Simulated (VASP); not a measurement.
# MgSe (Imm2) in VASP: further runs, part 2 of 2

VASP 6.6.1. The steps go on from the part before.

## 3. Single point, LDA (strained cell)

Input file INCAR:

```
SYSTEM = MgSe
  PREC = Accurate
  ENCUT = 600
  EDIFF = 1E-6
  ISMEAR = 0
  SIGMA = 0.02
  LREAL = .FALSE.
  LASPH = .TRUE.
  NELM = 120
  ALGO = Normal
  ISIF = 2
  LWAVE = .FALSE.
  LCHARG = .FALSE.
  GGA = CA
  NBANDS = 11
  GGA_COMPAT = .FALSE.
```

Input file KPOINTS:

```
regular mesh
0
G
  6 6 6
  0 0 0
```

Input file POSCAR:

```
MgSe
1.0
    0.0139410502      2.9511588545      2.9137733354
    2.9511588545      0.0139410502      2.9137733354
    2.9650999047      2.9650999047      0.0000000000
Mg Se
1 1
Direct
    0.0009794866      0.0009794866     -0.0009794866
    0.2490205134      0.2490205134      0.2509794866
```

Potentials or basis: VASP PAW LDA potentials, release 64 (Mg, Se).

Run with:

```console
cat potpaw_LDA.64/Mg/POTCAR potpaw_LDA.64/Se/POTCAR > POTCAR
mpirun -np 1 vasp_std > vasp.out
```

OUTCAR:

```text
SYSTEM = MgSe
   PREC = Accurate
   ENCUT = 600
   EDIFF = 1E-6
   ISMEAR = 0
   LREAL = .FALSE.
   LASPH = .TRUE.
   NELM = 120
   ISIF = 2
   GGA = CA

 ion  position               nearest neighbor table
   1  0.001  0.001  0.999-   2 2.54   2 2.54   2 2.55   2 2.55
   2  0.249  0.249  0.251-   1 2.54   1 2.54   1 2.55   1 2.55

  LATTYP: Found a body centered orthorhombic cell.
 ALAT       =     4.1538532545
 B/A-ratio  =     1.0094926908
 C/A-ratio  =     1.4029255041

  Lattice vectors:

 A1 = (   2.9511588545,   0.0139410502,  -2.9137733354)
 A2 = (  -2.9511588545,  -0.0139410502,  -2.9137733354)
 A3 = (   0.0139410502,   2.9511588545,   2.9137733354)

Analysis of symmetry for initial positions (statically):
=====================================================================
 Subroutine PRICEL returns:
 Original cell was already a primitive cell.

 Routine SETGRP: Setting up the symmetry group for a
 body centered orthorhombic supercell.

 Subroutine GETGRP returns: Found  4 space group operations
 (whereof  4 operations were pure point group operations)
 out of a pool of  8 trial point group operations.

The static configuration has the point symmetry C_2v.

Analysis of symmetry for dynamics (positions and initial velocities):
=====================================================================
 Subroutine PRICEL returns:
 Original cell was already a primitive cell.

 Routine SETGRP: Setting up the symmetry group for a
 body centered orthorhombic supercell.

 Subroutine GETGRP returns: Found  4 space group operations
 (whereof  4 operations were pure point group operations)
 out of a pool of  8 trial point group operations.

The dynamic configuration has the point symmetry C_2v.

 Subroutine INISYM returns: Found  4 space group operations
 (whereof  4 operations are pure point group operations),
 and found     1 'primitive' translations

----------------------------------------------------------------------------------------

                                     Primitive cell

  volume of cell :      50.7529

  direct lattice vectors                    reciprocal lattice vectors
[... 118 lines left out ...]
 non-spin polarized calculation
 Gauss-broadening in eV      SIGMA  =   0.02
  energy-cutoff  :      600.00
  volume of cell :       50.75
 maximum number of plane-waves:      1713
 NGX is ok and might be reduce to    36
   NGX = 17   NGY = 17   NGZ = 17

 number of electron       8.0000000 magnetization

 Free energy of the ion-electron system (eV)
  ---------------------------------------------------
  ext. energy  EPLUGINS =         0.00000000
  ---------------------------------------------------
  free energy    TOTEN  =        -8.46855268 eV

  energy without entropy =       -8.46855268  energy(sigma->0) =       -8.46855268

 E-fermi :   0.9269     XC(G=0):  -8.6490

 val. band max:        0.8104061539   @ k =   0.0000   0.0000   0.0000
 cond. band min:       3.3381009968   @ k =   0.0000   0.0000   0.0000
 fundamental gap:      2.5276948429
 Fermi energy:         0.9268743442

 k-point     1 :       0.0000    0.0000    0.0000
  band No.  band energies     occupation
      1     -10.9702      2.00000
      2       0.7469      2.00000
      3       0.8064      2.00000
      4       0.8104      2.00000
      5       3.3381      0.00000
      6       7.7998      0.00000
      7       7.8655      0.00000
      8       7.9169      0.00000
      9      11.0052      0.00000
     10      11.2191      0.00000
     11      12.3999      0.00000
[... 309 lines left out ...]
 k-point    24 :       0.5000    0.5000    0.1667
  band No.  band energies     occupation
      1     -10.2092      2.00000
      2      -2.0790      2.00000
      3      -0.8024      2.00000
      4      -0.2167      2.00000
      5       4.7108      0.00000
      6       6.3039      0.00000
      7       9.6255      0.00000
      8      10.4452      0.00000
      9      11.7486      0.00000
     10      13.7958      0.00000
     11      14.7850      0.00000

 [... further k-points ...]

------------------------ aborting loop because EDIFF is reached ----------------------------------------

  FORCE on cell =-STRESS in cart. coord.  units (eV):
  Direction    XX          YY          ZZ          XY          YZ          ZX
  --------------------------------------------------------------------------------------
  -------------------------------------------------------------------------------------
  Total       -0.1200099     -0.1200099     -0.0545933     -0.0670883      0.0000000      0.0000000
  in kB       -3.7884930     -3.7884930     -1.7234112     -2.1178547      0.0000000      0.0000000
  external PRESSURE =      -3.1001324 kB  Pullay stress =       0.0000000 kB

 VOLUME and BASIS-vectors are now :
 -----------------------------------------------------------------------------
  energy-cutoff  :      600.00
  volume of cell :       50.75
      direct lattice vectors                 reciprocal lattice vectors
     0.013941050  2.951158855  2.913773335    -0.170229119  0.170229119  0.171598797
     2.951158855  0.013941050  2.913773335     0.170229119 -0.170229119  0.171598797
     2.965099905  2.965099905  0.000000000     0.168628382  0.168628382 -0.171598797

 POSITION                                       TOTAL-FORCE (eV/Angst)
 -----------------------------------------------------------------------------------
      2.96510      2.96510      0.00571         0.000000      0.000000     -0.001140
      1.48255      1.48255      1.45118        -0.000000     -0.000000      0.001140
 -----------------------------------------------------------------------------------
    total drift:                               -0.000000     -0.000000      0.000015

  FREE ENERGIE OF THE ION-ELECTRON SYSTEM (eV)
  ---------------------------------------------------
  free  energy   TOTEN  =        -8.4685526824 eV

  energy  without entropy=       -8.4685526824  energy(sigma->0) =       -8.46855268
```

OSZICAR:

```text
N       E                     dE             d eps       ncg     rms          rms(c)
DAV:   1     0.260086921347E+02    0.26009E+02   -0.36492E+03  1028   0.646E+02
DAV:   2    -0.687505070891E+01   -0.32884E+02   -0.31470E+02  1205   0.978E+01
DAV:   3    -0.886039769215E+01   -0.19853E+01   -0.19825E+01  1213   0.264E+01
DAV:   4    -0.887433347309E+01   -0.13936E-01   -0.13935E-01  1207   0.266E+00
DAV:   5    -0.887443120133E+01   -0.97728E-04   -0.97728E-04  1199   0.217E-01    0.308E+00
DAV:   6    -0.852228266315E+01    0.35215E+00   -0.72046E-01  1108   0.295E+00    0.183E+00
DAV:   7    -0.847129225075E+01    0.50990E-01   -0.23646E-01  1219   0.177E+00    0.100E+00
DAV:   8    -0.846890061864E+01    0.23916E-02   -0.10016E-02  1132   0.481E-01    0.354E-01
DAV:   9    -0.846855724565E+01    0.34337E-03   -0.73125E-04  1195   0.114E-01    0.168E-01
DAV:  10    -0.846855168756E+01    0.55581E-05   -0.17482E-04  1171   0.552E-02    0.108E-02
DAV:  11    -0.846855268242E+01   -0.99486E-06   -0.25034E-06  1243   0.863E-03
   1 F= -.84685527E+01 E0= -.84685527E+01  d E =-.106716E-18
```

stdout:

```text
POSCAR found type information on POSCAR MgSe
 POSCAR found :  2 types and       2 ions
 scaLAPACK will be used
 LDA part: xc-table for (Slater(with rela. corr.)+CA(PZ))
 , standard interpolation
 POSCAR, INCAR and KPOINTS ok, starting setup
 FFT: planning ... GRIDC
 FFT: planning ... GRID_SOFT
 FFT: planning ... GRID
 WAVECAR not read
 entering main loop
```

It took 17 s on 1 thread of AMD EPYC 9R45 (Zen 5), shared host; peak memory 0.16 GiB.

What came out:

- Free energy: -8.4686 eV
- Pressure: -0.3 GPa
- Band gap on the k mesh: 2.53 eV

Caveat: the cell differs from its parent crystal (strained cell).

## 4. Single point, LDA

Input file INCAR:

```
SYSTEM = MgSe
PREC = Accurate
ENCUT = 600
EDIFF = 1E-6
ISMEAR = 0
SIGMA = 0.01
LREAL = .FALSE.
LASPH = .TRUE.
NELM = 120
ALGO = Normal
ISIF = 2
LWAVE = .FALSE.
LCHARG = .FALSE.
GGA = CA
NBANDS = 11
GGA_COMPAT = .FALSE.
```

KPOINTS is that of step 3.

POSCAR is that of step 3.

Potentials or basis: VASP PAW LDA potentials, release 64 (Mg, Se).

Run with:

```console
cat potpaw_LDA.64/Mg/POTCAR potpaw_LDA.64/Se/POTCAR > POTCAR
mpirun -np 1 vasp_std > vasp.out
```

OUTCAR:

```text
SYSTEM = MgSe
   PREC = Accurate
   ENCUT = 600
   EDIFF = 1E-6
   ISMEAR = 0
   LREAL = .FALSE.
   LASPH = .TRUE.
   NELM = 120
   ISIF = 2
   GGA = CA

 ion  position               nearest neighbor table
   1  0.001  0.001  0.999-   2 2.54   2 2.54   2 2.55   2 2.55
   2  0.249  0.249  0.251-   1 2.54   1 2.54   1 2.55   1 2.55

  LATTYP: Found a body centered orthorhombic cell.
 ALAT       =     4.1538532545
 B/A-ratio  =     1.0094926908
 C/A-ratio  =     1.4029255041

  Lattice vectors:

 A1 = (   2.9511588545,   0.0139410502,  -2.9137733354)
 A2 = (  -2.9511588545,  -0.0139410502,  -2.9137733354)
 A3 = (   0.0139410502,   2.9511588545,   2.9137733354)

Analysis of symmetry for initial positions (statically):
=====================================================================
 Subroutine PRICEL returns:
 Original cell was already a primitive cell.

 Routine SETGRP: Setting up the symmetry group for a
 body centered orthorhombic supercell.

 Subroutine GETGRP returns: Found  4 space group operations
 (whereof  4 operations were pure point group operations)
 out of a pool of  8 trial point group operations.

The static configuration has the point symmetry C_2v.

Analysis of symmetry for dynamics (positions and initial velocities):
=====================================================================
 Subroutine PRICEL returns:
 Original cell was already a primitive cell.

 Routine SETGRP: Setting up the symmetry group for a
 body centered orthorhombic supercell.

 Subroutine GETGRP returns: Found  4 space group operations
 (whereof  4 operations were pure point group operations)
 out of a pool of  8 trial point group operations.

The dynamic configuration has the point symmetry C_2v.

 Subroutine INISYM returns: Found  4 space group operations
 (whereof  4 operations are pure point group operations),
 and found     1 'primitive' translations

----------------------------------------------------------------------------------------

                                     Primitive cell

  volume of cell :      50.7529

  direct lattice vectors                    reciprocal lattice vectors
     0.013941050  2.951158855  2.913773335    -0.170229119  0.170229119  0.171598797
     2.951158855  0.013941050  2.913773335     0.170229119 -0.170229119  0.171598797
     2.965099905  2.965099905  0.000000000     0.168628382  0.168628382 -0.171598797

  length of vectors
     4.147241009  4.147241009  4.193284499     0.295638383  0.295638383  0.293797906

  position of ions in fractional coordinates (direct lattice)
     0.000979487  0.000979487  0.999020513
     0.249020513  0.249020513  0.250979487

  ion indices of the primitive-cell ions
   primitive index   ion index
                 1           1
                 2           2

----------------------------------------------------------------------------------------

 KPOINTS: regular mesh

Automatic generation of k-mesh.
 Grid dimensions read from file:
 generate k-points for:    6    6    6

 Generating k-lattice:

  Cartesian coordinates                     Fractional coordinates (reciprocal lattice)
    -0.028371520  0.028371520  0.028599800     0.166666667 -0.000000000  0.000000000
     0.028371520 -0.028371520  0.028599800    -0.000000000  0.166666667  0.000000000
[... 41 lines left out ...]
   number of dos      NEDOS =    301   number of ions     NIONS =      2
   total plane-waves  NPLWV =  46656
   dimension x,y,z NGX =    36 NGY =   36 NGZ =   36
   dimension x,y,z NGXF=    72 NGYF=   72 NGZF=   72
   ions per type =               1   1
   NGX,Y,Z   is equivalent  to a cutoff of  14.43, 14.43, 14.27 a.u.
   NGXF,Y,Z  is equivalent  to a cutoff of  28.86, 28.86, 28.54 a.u.
 SYSTEM =  MgSe
   PREC   = accura    normal or accurate (medium, high low for compatibility)
   ISTART =      0    job   : 0-new  1-cont  2-samecut
   ICHARG =      2    charge: 1-file 2-atom 10-const
   ISPIN  =      1    spin polarized calculation?
   LNONCOLLINEAR =      F non collinear calculations
   LSORBIT =      F    spin-orbit coupling
   LASPH  =      T    aspherical Exc in radial PAW
   ENCUT  =  600.0 eV  44.10 Ry    6.64 a.u.   8.28  8.28  8.38*2*pi/ulx,y,z
   NELM   =    120;   NELMIN=  2; NELMDL= -5     # of ELM steps
   EDIFF  = 0.1E-05   stopping-criterion for ELM
   LREAL  =      F    real-space projection
   EDIFFG = 0.1E-04   stopping-criterion for IOM
   NSW    =      0    number of steps for IOM
   IBRION =     -1    ionic relax: 0-MD 1-quasi-New 2-CG
   NFREE  =      0    steps in history (QN), initial steepest desc. (CG)
   ISIF   =      2    stress and relaxation
   ISYM   =      2    0-nonsym 1-usesym 2-fastsym
   POTIM  = 0.5000    time-step for ionic-motion
   TEBEG  =    0.0;   TEEND  =   0.0 temperature during run
   PSTRESS=    0.0 pullay stress
   NELECT =       8.0000    total number of electrons
   NUPDOWN=      -1.0000    fix difference up-down
   EMIN   =  10.00;   EMAX   =-10.00  energy-range for DOS
   EFERMI =   0.00;   METHOD = LEGACY
   ISMEAR =     0;   SIGMA  =   0.01  broadening in eV -4-tet -1-fermi 0-gaus
   EFERMI_NEDOS =   21; number of points for ismear=-14 and -15
   IALGO  =     38    algorithm
   IMIX   =      4    mixing-type and parameters
     AMIX     =   0.40;   BMIX     =  1.00
     AMIX_MAG =   1.60;   BMIX_MAG =  1.00
  volume/ion in A,a.u.               =      25.38       171.25
  Fermi-wavevector in a.u.,A,eV,Ry     =   0.884337  1.671154 10.640460  0.782052
  Thomas-Fermi vector in A             =   2.005223
   LORBIT       =      0    0 simple, 1 ext, 2 COOP (PROOUT), +10 PAW based schemes
   GGA     = CA    functional components
   LHFCALC =     F    Hartree Fock is set to
   AEXX    =    0.0000 exact exchange contribution
   IVDW    =     0    specifies the selected vdW correction
   LEPSILON=     F    determine dielectric tensor
   LRPA    =     F    only Hartree local field effects (RPA)
 non-spin polarized calculation
 Gauss-broadening in eV      SIGMA  =   0.01
  energy-cutoff  :      600.00
  volume of cell :       50.75
 maximum number of plane-waves:      1713
 NGX is ok and might be reduce to    36
   NGX = 17   NGY = 17   NGZ = 17

 number of electron       8.0000000 magnetization

 Free energy of the ion-electron system (eV)
  ---------------------------------------------------
  ext. energy  EPLUGINS =         0.00000000
  ---------------------------------------------------
  free energy    TOTEN  =        -8.46855268 eV

  energy without entropy =       -8.46855268  energy(sigma->0) =       -8.46855268

 E-fermi :   0.8523     XC(G=0):  -8.6490

 val. band max:        0.8104061539   @ k =   0.0000   0.0000   0.0000
 cond. band min:       3.3381009967   @ k =   0.0000   0.0000   0.0000
 fundamental gap:      2.5276948429
 Fermi energy:         0.8522772347

 k-point     1 :       0.0000    0.0000    0.0000
  band No.  band energies     occupation
      1     -10.9702      2.00000
      2       0.7469      2.00000
      3       0.8064      2.00000
      4       0.8104      2.00000
      5       3.3381      0.00000
      6       7.7998      0.00000
      7       7.8655      0.00000
      8       7.9169      0.00000
      9      11.0052      0.00000
     10      11.2191      0.00000
     11      12.3999      0.00000
[... 309 lines left out ...]
 k-point    24 :       0.5000    0.5000    0.1667
  band No.  band energies     occupation
      1     -10.2092      2.00000
      2      -2.0790      2.00000
      3      -0.8024      2.00000
      4      -0.2167      2.00000
      5       4.7108      0.00000
      6       6.3039      0.00000
      7       9.6255      0.00000
      8      10.4452      0.00000
      9      11.7486      0.00000
     10      13.7958      0.00000
     11      14.7850      0.00000

 [... further k-points ...]

------------------------ aborting loop because EDIFF is reached ----------------------------------------

  FORCE on cell =-STRESS in cart. coord.  units (eV):
  Direction    XX          YY          ZZ          XY          YZ          ZX
  --------------------------------------------------------------------------------------
  -------------------------------------------------------------------------------------
  Total       -0.1200099     -0.1200099     -0.0545933     -0.0670883      0.0000000      0.0000000
  in kB       -3.7884931     -3.7884931     -1.7234114     -2.1178548      0.0000000      0.0000000
  external PRESSURE =      -3.1001326 kB  Pullay stress =       0.0000000 kB

 VOLUME and BASIS-vectors are now :
 -----------------------------------------------------------------------------
  energy-cutoff  :      600.00
  volume of cell :       50.75
      direct lattice vectors                 reciprocal lattice vectors
     0.013941050  2.951158855  2.913773335    -0.170229119  0.170229119  0.171598797
     2.951158855  0.013941050  2.913773335     0.170229119 -0.170229119  0.171598797
     2.965099905  2.965099905  0.000000000     0.168628382  0.168628382 -0.171598797

 POSITION                                       TOTAL-FORCE (eV/Angst)
 -----------------------------------------------------------------------------------
      2.96510      2.96510      0.00571         0.000000      0.000000     -0.001140
      1.48255      1.48255      1.45118        -0.000000     -0.000000      0.001140
 -----------------------------------------------------------------------------------
    total drift:                               -0.000000     -0.000000      0.000015

  FREE ENERGIE OF THE ION-ELECTRON SYSTEM (eV)
  ---------------------------------------------------
  free  energy   TOTEN  =        -8.4685526825 eV

  energy  without entropy=       -8.4685526825  energy(sigma->0) =       -8.46855268
```

Run time: 17 s. Hardware: 1 thread of AMD EPYC 9R45 (Zen 5), shared host; peak memory 0.16 GiB.

What came out:

```
Free energy            : -8.4686 eV
Pressure               : -0.3 GPa
Band gap on the k mesh : 2.53 eV
```

Levels at points of the mesh, in eV from the valence-band top:
| k point | band 2 | band 3 | band 4 | band 5 | band 6 | band 7 |
| --- | --- | --- | --- | --- | --- | --- |
| (0.00, 0.00, 0.00) | -0.06 | 0.00 | 0.00 | 2.53 | 6.99 | 7.06 |
| (0.50, 0.00, 0.00) | -3.40 | -0.47 | -0.38 | 4.09 | 6.73 | 6.89 |
| (0.50, 0.50, 0.00) | -3.08 | -1.28 | -1.20 | 3.18 | 4.69 | 10.87 |
| (0.00, 0.00, 0.50) | -3.42 | -0.41 | -0.37 | 4.13 | 6.82 | 6.90 |
| (0.50, 0.00, 0.50) | -3.14 | -1.18 | -1.17 | 3.21 | 4.78 | 10.72 |

## 5. Summary

| cell | smearing | gap on the mesh (eV) | pressure (GPa) |
| --- | --- | --- | --- |
| a = 4.148, b = 4.148, c = 4.193 Å, angles 59.6, 59.6, 60.0°, 2 atoms | gaussian 0.02 eV | 2.53 | -0.3 |
| a = 4.147, b = 4.147, c = 4.193 Å, angles 59.6, 59.6, 60.1°, 2 atoms | gaussian 0.02 eV | 2.53 | -0.3 |
| a = 4.147, b = 4.147, c = 4.193 Å, angles 59.6, 59.6, 60.1°, 2 atoms | gaussian 0.01 eV | 2.53 | -0.3 |

Alike in all rows: task single point; level LDA; potentials or basis VASP PAW LDA potentials, release 64 (Mg, Se); no spin polarisation; k mesh 6 × 6 × 6; cutoff (eV) 600.

Total energies depend on the potentials used, so only differences within one code and one set of settings carry meaning.
